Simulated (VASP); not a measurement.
A run of VASP 6.6.1 is set up as follows.

INCAR

```
ALGO = Normal
EDIFF = 1E-7
ENCUT = 520
GGA = PE
ISIF = 2
ISMEAR = 0
LASPH = True
LCHARG = False
LREAL = False
LWAVE = False
NBANDS = 27
NELM = 100
PREC = Accurate
SIGMA = 0.15
```

The input KPOINTS:

```
k-points
0
Gamma
  18 18 6
```

File POSCAR:

```
Ta3N
1.0
    3.0217748255      0.0000000000      0.0000000000
   -1.5108874128      2.6169337634      0.0785080129
    0.0000000000      0.2267276456      7.5575881873
Ta N
3 1
Direct
    0.0000000000      0.0000000000      0.5000000000
    0.3333333333      0.6666666667      0.1735950547
    0.6666666667      0.3333333333      0.8264049453
    0.0000000000      0.0000000000      0.0000000000
```

Potentials or basis: VASP PAW PBE potentials, release 64 (Ta_pv, N).

Launch:

```sh
$ cat potpaw_PBE.64/Ta_pv/POTCAR potpaw_PBE.64/N/POTCAR > POTCAR
$ mpirun -np 1 vasp_std > vasp.out
```

(1) What does it give for the band gap on the k mesh?

(2) What does it give for the pressure?

(3) Predict the largest force.

Results:

(1) zero (bands 19 and 20 overlap by 0.90 eV).

(2) 0.9 GPa.

(3) 0.369 eV/Å.

Caveat: the cell differs from its parent crystal (strain +0.0600 x Voigt [0, 0, 0, 1, 0, 0]); spin-orbit coupling is left out, which moves the levels of the heavy elements.

Timing: the PBE single point behind this (4 atoms in its input) took 12 min of wall time on one MPI rank of AMD EPYC 7R13 (Zen 3). The host was shared with other jobs, which can slow a run.
